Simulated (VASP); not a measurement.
Write the native input for VASP 6.6.1 that does the following.

```yaml
Task: single point
Functional: PBE
Dispersion: D3(BJ)
Potentials_or_basis: VASP PAW PBE potentials, release 64 (Co, O)
Cutoff: 600 eV
k_mesh: 10 × 10 × 10
Occupations: gaussian, width 0.05 eV
Spin: collinear spin, ferromagnetic start
Starting_moments: "[2.87, 0.25] μB"
Hubbard_terms: Co d U = 3.3 eV
Dipole_correction: no
Further_INCAR_settings: ALGO = Normal; EDIFF = 1e-06; NBANDS = 18
```

The structure of CoO lies in POSCAR:

```
CoO
1.0
   -1.5247914078      1.5250114140      2.1553224722
    1.4963586612     -1.5250114140      2.1349876480
    1.5247914078      1.5250114140     -2.1553224722
Co O
1 1
Direct
    0.0000000000      0.0000000000      0.0000000000
    0.5000000000      0.5000000000      0.0000000000
```

One way to write it, as run:

INCAR

```
SYSTEM = CoO
PREC = Accurate ; ENCUT = 600
EDIFF = 1E-6 ; ISMEAR = 0
SIGMA = 0.05 ; LREAL = .False.
LASPH = .True. ; NELM = 200
ALGO = Normal ; ISIF = 2
LWAVE = .False. ; LCHARG = .True.
ISPIN = 2 ; MAGMOM = 2.87 0.25
LORBIT = 11 ; LMAXMIX = 4
LDAU = .True. ; LDAUTYPE = 2
LDAUL = 2 -1 ; LDAUU = 3.3 0
LDAUJ = 0 0 ; LDAUPRINT = 1
GGA = PE ; IVDW = 12
LELF = .True. ; LVHAR = .True.
NBANDS = 18 ; GGA_COMPAT = .False.
```

KPOINTS

```
regular mesh
0
Gamma
  10 10 10
  0 0 0
```

Potentials or basis: VASP PAW PBE potentials, release 64 (Co, O).

Command:

```bash
$ cat potpaw_PBE.64/Co/POTCAR potpaw_PBE.64/O/POTCAR > POTCAR
$ mpirun -np 1 vasp_std > vasp.out
```

Results of the run:

- Pressure: -8.2 GPa
- Band gap on the k mesh: zero (filled and empty bands overlap)
- Net moment: 3.00 μB per cell
- Site moments: Co +2.73; O +0.25 μB
- Valence electrons inside the program's atomic spheres: Co 7.77; O 4.99
- Dispersion energy per atom: -0.252 eV

Caveat: the cell stands under tension; a cell with one magnetic atom can't hold antiferromagnetic order, which such compounds often take.

It took 7.8 min on 1 thread of Oxide Virtual Turin-like Processor (shared host), peak memory 0.28 GiB.
